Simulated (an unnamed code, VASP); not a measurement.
## Two plane-wave programs on HC18N

```
CELL_PARAMETERS angstrom
7.39800 0.00000 0.00000
-3.69900 6.40686 0.00000
0.00000 0.00000 13.00000
ATOMIC_POSITIONS crystal
C 0.00253 0.99790 0.07050
C 0.22460 0.10955 0.06883
C 0.00235 0.33165 0.06367
C 0.22387 0.44380 0.06453
C 0.00111 0.66191 0.06788
C 0.22282 0.77312 0.06650
C 0.33526 0.99691 0.06951
C 0.55121 0.10462 0.07712
C 0.33491 0.33181 0.06934
C 0.55475 0.44509 0.07481
C 0.33031 0.66233 0.07167
C 0.55248 0.76965 0.09777
C 0.67324 0.00412 0.09354
C 0.89491 0.11041 0.07075
C 0.66759 0.33128 0.09460
C 0.89461 0.44336 0.07011
C 0.66937 0.66269 0.07744
C 0.88941 0.77375 0.07304
N 0.61608 0.89486 0.19178
H 0.67343 0.33637 0.18121
```

Alike in both runs: functional PBE; k mesh 2 × 2 × 1; occupations fermi-dirac, width 0.02 eV; no spin polarisation.

The unnamed code relaxed the structure, and its values are those at the end. VASP's run is a single point on that final structure, the one shown.

|  | VASP | unnamed code |
| --- | --- | --- |
| version | VASP 6.6.1 | unnamed code |
| potentials or method | VASP PAW PBE potentials, release 64 (C, N, H) | scalar-relativistic, plane waves, PAW |
| plane-wave cutoff (eV) | 520 | 420 |
| valence electrons in the cell | 78 | 78 |

The unnamed code gave:

```
rms of the force components (eV/Å) : 0.006
```

**Question.** Estimate VASP's values.

**Answer.** rms of the force components (eV/Å): 0.031.

The k mesh is coarse, so the values compare programs but aren't converged.

Run times:

|  | unnamed code | VASP |
| --- | --- | --- |
| wall time | 46 s | not given |
| run on | 1 thread | 1 core |
| processor | Intel Xeon Platinum 8488C (Sapphire Rapids) | AMD EPYC 9R45 (Zen 5) |
| launch command | `dft run input.yaml --threads 1 --pin off --max-ram 3072MiB --backend cpu --events-out ev --progress --plain --runs-dir out` | `mpirun -np 1 vasp_std > vasp.out` |

Each run was timed once on a host shared with other jobs, which can slow it. The unnamed code's time covers its whole relaxation, of 8 steps. The unnamed code was a development build. These times show the scale of the cost.
